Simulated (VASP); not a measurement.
Here is a VASP 6.6.1 calculation.

Contents of INCAR:

```
  ALGO = Normal
  DIPOL = 0.5 0.5 0.308
  EDIFF = 1E-6
  ENCUT = 1000
  GGA = PE
  GGA_COMPAT = False
  IDIPOL = 3
  ISIF = 2
  ISMEAR = 0
  LASPH = True
  LCHARG = False
  LDIPOL = True
  LREAL = Auto
  LWAVE = False
  NBANDS = 36
  NELM = 120
  NELMDL = -8
  PREC = Accurate
  SIGMA = 0.1
```

File KPOINTS:

```
k-points
0
Gamma
  6 6 1
```

Contents of POSCAR:

```
Be16CO
1.0
    4.5254381410      0.0000000000      0.0000000000
   -2.2627190705      3.9191443934      0.0000000000
    0.0000000000      0.0000000000     23.4761687145
Be C O
16 1 1
Direct
    0.3333333333      0.1666666667      0.1703855535
    0.3333333333      0.6666666667      0.1703855535
    0.8333333333      0.1666666667      0.1703855535
    0.8333333333      0.6666666667      0.1703855535
    0.1666666667      0.3333333333      0.2463521558
    0.1666666667      0.8333333333      0.2463521558
    0.6666666667      0.3333333333      0.2463521558
    0.6666666667      0.8333333333      0.2463521558
    0.3333333333      0.1666666667      0.3241941575
    0.3333333333      0.6666666667      0.3241941575
    0.8333333333      0.1666666667      0.3241941575
    0.8333333333      0.6666666667      0.3241941575
    0.1666666667      0.3333333333      0.4036505628
    0.1666666667      0.8333333333      0.4036505628
    0.6666666667      0.3333333333      0.4036505628
    0.6666666667      0.8333333333      0.4036505628
    0.1666666667      0.3333333333      0.4735086397
    0.3096154644      0.1903845356      0.4862973574
```

Potentials or basis: VASP PAW PBE potentials, release 64 (Be, C_h, O_h).

Command:

```sh
$ cat potpaw_PBE.64/Be/POTCAR potpaw_PBE.64/C_h/POTCAR potpaw_PBE.64/O_h/POTCAR > POTCAR
$ mpirun -np 1 vasp_std > vasp.out
```

**Question.** Predict the largest force.

**Answer.** 3.058 eV/Å.

**Question.** Estimate the band gap on the k mesh.

**Answer.** Zero (bands 21 and 22 overlap by 0.96 eV).

Forces on the atoms (eV/Å):
```
Be  -0.068  0.039 -0.075
Be  -0.047 -0.107 -0.166
Be   0.069  0.094 -0.166
Be   0.018 -0.011 -0.111
Be  -0.001  0.001  0.507
Be  -0.032 -0.063  0.289
Be   0.038  0.059  0.289
Be   0.057 -0.033  0.065
Be   0.116 -0.067  0.352
Be  -0.022  0.161 -0.035
Be  -0.151 -0.061 -0.035
Be  -0.027  0.016 -0.249
Be  -0.792  0.457 -2.704
Be   0.095 -0.305 -0.849
Be   0.312  0.070 -0.849
Be  -0.027  0.016 -0.655
C   -1.187  0.686  1.997
O    1.649 -0.952  2.394
```

Timing: the PBE single point behind this (18 atoms in its input) took 25 min on one MPI rank of Intel Xeon 6975P-C (Granite Rapids). The host was shared, so the time is rough.
